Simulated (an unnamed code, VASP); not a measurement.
Ge2Pt3: VASP beside the unnamed code

```
Ge Pt
1.0
     4.06298    0.00000    0.00000
    -2.03149    3.51865    0.00000
     0.00000    0.00000    6.06642
Ge Pt
2 3
Direct
  0.00000 0.00000 0.50000
  0.00000 0.00000 0.00000
  0.33333 0.66667 0.77860
  0.33333 0.66667 0.22140
  0.66667 0.33333 0.50000
```

Alike in both runs: functional PBE; k mesh 5 × 5 × 3; occupations gaussian, width 0.2 eV; no spin polarisation.

The unnamed code relaxed the structure, and its values are those at the end. VASP's run is a single point on that final structure, the one shown.

|  | VASP | unnamed code |
| --- | --- | --- |
| version | VASP 6.6.1 | unnamed code |
| potentials or method | VASP PAW PBE potentials, release 64 (Ge_d, Pt) | scalar-relativistic, plane waves, PAW |
| plane-wave cutoff (eV) | 500 | 420 |
| valence electrons in the cell | 58 | 82 |

```tsv
	VASP	unnamed code	unnamed code less VASP
gap on the k mesh at the Fermi level (eV)	none	none	-
pressure (GPa)	0.1	0.1	0.00
```

A gap of «none» marks a metal or a gap that the smearing closes. VASP's potentials hold 58 valence electrons a cell and the unnamed code's 82, so a difference there can come from the potentials and not from the codes.

Spin-orbit coupling is off throughout.

Time and hardware:

- unnamed code: 100 s of wall time on 1 thread of an Intel Xeon at 2.5 GHz (Skylake/Cascade Lake), started by `dft run input.yaml --threads 1 --pin off --max-ram 2560MiB --backend cpu --events-out ev --progress --plain --runs-dir out`.

Each run was timed once on a host shared with other jobs, which can slow it. The unnamed code's time covers its whole relaxation, of 9 steps. The unnamed code was a development build. These times show the scale of the cost.
